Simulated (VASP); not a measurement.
# Ag (Fm-3m) in VASP: single point with PBE+D3(BJ)

Aim: the single point of Ag with PBE+D3(BJ).

Everything below comes from runs of VASP 6.6.1. Logs are shortened: lines on timing, memory, paths and dates and some standing lists are left out, and cuts for length are marked.

**1. The cell of the first run**

It takes space group Fm-3m (No. 225, cubic). Conventional cell: a = 4.074 Å, b = 4.074 Å, c = 4.074 Å, α = 90.00°, β = 90.00°, γ = 90.00°. Ag (site symmetry m-3m) has 12 Ag at 2.88 Å within 3.8 Å.

**2. Single point, PBE+D3(BJ)**

Contents of INCAR:

```
ALGO = Normal ; EDIFF = 1E-6
ENCUT = 500 ; GGA = PE
GGA_COMPAT = F ; ISIF = 2
ISMEAR = 0 ; IVDW = 12
LASPH = T ; LCHARG = F
LREAL = F ; LWAVE = F
NBANDS = 12 ; NELM = 120
PREC = Accurate ; SIGMA = 0.1
```

Contents of KPOINTS:

```
k-points
0
Gamma
  18 18 18
```

Contents of POSCAR:

```
Ag
1.0
    0.0000000000      2.0369615813      2.0369615813
    2.0369615813      0.0000000000      2.0369615813
    2.0369615813      2.0369615813      0.0000000000
Ag
1
Direct
    0.0000000000      0.0000000000      0.0000000000
```

Potentials or basis: VASP PAW PBE potentials, release 64 (Ag).

Started as:

```console
cat potpaw_PBE.64/Ag/POTCAR > POTCAR
mpirun -np 1 vasp_std > vasp.out
```

OUTCAR:

```text
EDIFF = 1E-6
   ENCUT = 500
   GGA = PE
   ISIF = 2
   ISMEAR = 0
   IVDW = 12
   LASPH = T
   LREAL = F
   NELM = 120
   PREC = Accurate
 IVDW          = 12

 ion  position               nearest neighbor table
   1  0.000  0.000  0.000-

  LATTYP: Found a face centered cubic cell.
 ALAT       =     4.0739231626

  Lattice vectors:

 A1 = (   0.0000000000,   2.0369615813,   2.0369615813)
 A2 = (   2.0369615813,   0.0000000000,   2.0369615813)
 A3 = (   2.0369615813,   2.0369615813,   0.0000000000)

Analysis of symmetry for initial positions (statically):
=====================================================================
 Subroutine PRICEL returns:
 Original cell was already a primitive cell.

 Routine SETGRP: Setting up the symmetry group for a
 face centered cubic supercell.

 Subroutine GETGRP returns: Found 48 space group operations
 (whereof 48 operations were pure point group operations)
 out of a pool of 48 trial point group operations.

The static configuration has the point symmetry O_h .

Analysis of symmetry for dynamics (positions and initial velocities):
=====================================================================
 Subroutine PRICEL returns:
 Original cell was already a primitive cell.

 Routine SETGRP: Setting up the symmetry group for a
 face centered cubic supercell.

 Subroutine GETGRP returns: Found 48 space group operations
 (whereof 48 operations were pure point group operations)
 out of a pool of 48 trial point group operations.

The dynamic configuration has the point symmetry O_h .

 Subroutine INISYM returns: Found 48 space group operations
 (whereof 48 operations are pure point group operations),
 and found     1 'primitive' translations

----------------------------------------------------------------------------------------

                                     Primitive cell

  volume of cell :      16.9036

  direct lattice vectors                    reciprocal lattice vectors
     0.000000000  2.036961581  2.036961581    -0.245463638  0.245463638  0.245463638
     2.036961581  0.000000000  2.036961581     0.245463638 -0.245463638  0.245463638
     2.036961581  2.036961581  0.000000000     0.245463638  0.245463638 -0.245463638

  length of vectors
     2.880698694  2.880698694  2.880698694     0.425155492  0.425155492  0.425155492

  position of ions in fractional coordinates (direct lattice)
     0.000000000  0.000000000  0.000000000

  ion indices of the primitive-cell ions
   primitive index   ion index
                 1           1

----------------------------------------------------------------------------------------

 KPOINTS: k-points

Automatic generation of k-mesh.
 Grid dimensions read from file:
 generate k-points for:   18   18   18

 Generating k-lattice:

  Cartesian coordinates                     Fractional coordinates (reciprocal lattice)
    -0.013636869  0.013636869  0.013636869     0.055555556  0.000000000  0.000000000
     0.013636869 -0.013636869  0.013636869     0.000000000  0.055555556  0.000000000
     0.013636869  0.013636869 -0.013636869     0.000000000  0.000000000  0.055555556

  Length of vectors
     0.023619750  0.023619750  0.023619750

  Shift w.r.t. Gamma in fractional coordinates (k-lattice)
     0.000000000  0.000000000  0.000000000

 Subroutine IBZKPT returns following result:
 ===========================================

 Found    195 irreducible k-points:

 Following reciprocal coordinates:
            Coordinates               Weight
  0.000000  0.000000  0.000000      1.000000
  0.055556  0.000000  0.000000      8.000000
  0.111111  0.000000  0.000000      8.000000
  0.166667  0.000000  0.000000      8.000000
  0.222222  0.000000  0.000000      8.000000
  0.277778  0.000000  0.000000      8.000000
[... 16 lines left out ...]
 -0.277778  0.055556  0.000000     24.000000
 -0.222222  0.055556  0.000000     24.000000
 [... further k-points ...]
   k-points           NKPTS =    195   k-points in BZ     NKDIM =    195   number of bands    NBANDS=     12
   number of dos      NEDOS =    301   number of ions     NIONS =      1
   total plane-waves  NPLWV =  13824
   dimension x,y,z NGX =    24 NGY =   24 NGZ =   24
   dimension x,y,z NGXF=    48 NGYF=   48 NGZF=   48
   ions per type =               1
   NGX,Y,Z   is equivalent  to a cutoff of  13.85, 13.85, 13.85 a.u.
   NGXF,Y,Z  is equivalent  to a cutoff of  27.70, 27.70, 27.70 a.u.
 SYSTEM =  unknown system
   PREC   = accura    normal or accurate (medium, high low for compatibility)
   ISTART =      0    job   : 0-new  1-cont  2-samecut
   ICHARG =      2    charge: 1-file 2-atom 10-const
   ISPIN  =      1    spin polarized calculation?
   LNONCOLLINEAR =      F non collinear calculations
   LSORBIT =      F    spin-orbit coupling
   LASPH  =      T    aspherical Exc in radial PAW
   ENCUT  =  500.0 eV  36.75 Ry    6.06 a.u.   5.25  5.25  5.25*2*pi/ulx,y,z
   NELM   =    120;   NELMIN=  2; NELMDL= -5     # of ELM steps
   EDIFF  = 0.1E-05   stopping-criterion for ELM
   LREAL  =      F    real-space projection
[... 7 lines left out ...]
   TEBEG  =    0.0;   TEEND  =   0.0 temperature during run
   PSTRESS=    0.0 pullay stress
   NELECT =      11.0000    total number of electrons
   NUPDOWN=      -1.0000    fix difference up-down
   EMIN   =  10.00;   EMAX   =-10.00  energy-range for DOS
   EFERMI =   0.00;   METHOD = LEGACY
   ISMEAR =     0;   SIGMA  =   0.10  broadening in eV -4-tet -1-fermi 0-gaus
   EFERMI_NEDOS =   21; number of points for ismear=-14 and -15
   IALGO  =     38    algorithm
   IMIX   =      4    mixing-type and parameters
     AMIX     =   0.40;   BMIX     =  1.00
     AMIX_MAG =   1.60;   BMIX_MAG =  1.00
  volume/ion in A,a.u.               =      16.90       114.07
  Fermi-wavevector in a.u.,A,eV,Ry     =   1.418664  2.680886 27.383189  2.012608
  Thomas-Fermi vector in A             =   2.539766
   LORBIT       =      0    0 simple, 1 ext, 2 COOP (PROOUT), +10 PAW based schemes
   GGA     = PE    functional components
   LHFCALC =     F    Hartree Fock is set to
   AEXX    =    0.0000 exact exchange contribution
   IVDW    =    12    specifies the selected vdW correction
   LEPSILON=     F    determine dielectric tensor
   LRPA    =     F    only Hartree local field effects (RPA)
 non-spin polarized calculation
 Gauss-broadening in eV      SIGMA  =   0.10
  energy-cutoff  :      500.00
  volume of cell :       16.90
 maximum number of plane-waves:       444
 NGX is ok and might be reduce to    24

 number of electron      10.9999999 magnetization

 Free energy of the ion-electron system (eV)
  ---------------------------------------------------
  ext. energy  EPLUGINS =         0.00000000
  ---------------------------------------------------
  free energy    TOTEN  =        -2.70546468 eV

  energy without entropy =       -2.70449018  energy(sigma->0) =       -2.70497743

 E-fermi :   8.5225     XC(G=0): -12.2615

 val. band max:        8.4845113415   @ k =   0.5000   0.1667   0.0556
 cond. band min:       8.6615630536   @ k =   0.5000   0.3333   0.1111
 fundamental gap:      0.1770517120
 Fermi energy:         8.5224514232

 k-point     1 :       0.0000    0.0000    0.0000
  band No.  band energies     occupation
      1       0.7194      2.00000
      2       3.7137      2.00000
      3       3.7137      2.00000
      4       3.7137      2.00000
      5       4.7637      2.00000
      6       4.7637      2.00000
      7      24.5944      0.00000
      8      28.2241      0.00000
      9      28.2241      0.00000
     10      28.2241      0.00000
     11      33.0515      0.00000
     12      34.2511      0.00000

 k-point     2 :       0.0556    0.0000    0.0000
  band No.  band energies     occupation
      1       0.8169      2.00000
      2       3.6907      2.00000
      3       3.7411      2.00000
      4       3.7411      2.00000
      5       4.7530      2.00000
      6       4.7530      2.00000
      7      24.6194      0.00000
      8      27.3830      0.00000
      9      28.2678      0.00000
     10      28.2678      0.00000
     11      33.1896      0.00000
     12      34.1287      0.00000

 k-point     3 :       0.1111    0.0000    0.0000
  band No.  band energies     occupation
      1       1.0985      2.00000
      2       3.6370      2.00000
      3       3.8123      2.00000
      4       3.8123      2.00000
      5       4.7319      2.00000
      6       4.7319      2.00000
      7      24.3963      0.00000
      8      25.9624      0.00000
      9      28.3754      0.00000
     10      28.3754      0.00000
     11      32.3466      0.00000
     12      33.7105      0.00000
[... 286 lines left out ...]
 k-point    23 :      -0.2778    0.0556    0.0000
  band No.  band energies     occupation
      1       2.2892      2.00000
      2       3.8465      2.00000
      3       3.9094      2.00000
      4       4.3421      2.00000
      5       4.9088      2.00000
      6       5.4157      2.00000
      7      18.0347      0.00000
      8      24.5244      0.00000
      9      26.7371      0.00000
     10      29.1917      0.00000
     11      30.9143      0.00000
     12      31.1404      0.00000

 k-point    24 :      -0.2222    0.0556    0.0000
  band No.  band energies     occupation
      1       2.1408      2.00000
      2       3.7214      2.00000
      3       3.9615      2.00000
      4       3.9804      2.00000
      5       4.7147      2.00000
      6       5.0866      2.00000
      7      20.1848      0.00000
      8      24.8389      0.00000
      9      27.2799      0.00000
     10      29.8777      0.00000
     11      30.4022      0.00000
     12      31.4178      0.00000

 [... further k-points ...]

------------------------ aborting loop because EDIFF is reached ----------------------------------------

 Edisp (eV)   -0.59420

 E8    (eV) :    -0.2597

  FORCE on cell =-STRESS in cart. coord.  units (eV):
  Direction    XX          YY          ZZ          XY          YZ          ZX
  --------------------------------------------------------------------------------------
  -------------------------------------------------------------------------------------
  Total      -0.02078    -0.02078    -0.02078     0.00000     0.00000     0.00000
  in kB      -1.96949    -1.96949    -1.96949     0.00000     0.00000     0.00000
  external pressure =       -1.97 kB  Pullay stress =        0.00 kB

 VOLUME and BASIS-vectors are now :
 -----------------------------------------------------------------------------
  energy-cutoff  :      500.00
  volume of cell :       16.90
      direct lattice vectors                 reciprocal lattice vectors
     0.000000000  2.036961581  2.036961581    -0.245463638  0.245463638  0.245463638
     2.036961581  0.000000000  2.036961581     0.245463638 -0.245463638  0.245463638
     2.036961581  2.036961581  0.000000000     0.245463638  0.245463638 -0.245463638

 POSITION                                       TOTAL-FORCE (eV/Angst)
 -----------------------------------------------------------------------------------
      0.00000      0.00000      0.00000         0.000000     -0.000000      0.000000
 -----------------------------------------------------------------------------------
    total drift:                               -0.000000      0.000000     -0.000000

  FREE ENERGIE OF THE ION-ELECTRON SYSTEM (eV)
  ---------------------------------------------------
  free  energy   TOTEN  =        -3.2996599989 eV

  energy  without entropy=       -3.2986855045  energy(sigma->0) =       -3.29917275
```

Run time: 19 s. Hardware: 1 thread of Intel Xeon 8481C, shared host; peak memory 0.18 GiB.

Results:

```
Free energy                : -3.2997 eV
Pressure                   : -0.2 GPa
Band gap on the k mesh     : zero (an odd number of electrons rules out a gap without spin polarisation)
Dispersion energy per atom : -0.594 eV
```

The gap in the log of VASP goes by the Fermi energy; the results here count the filled bands.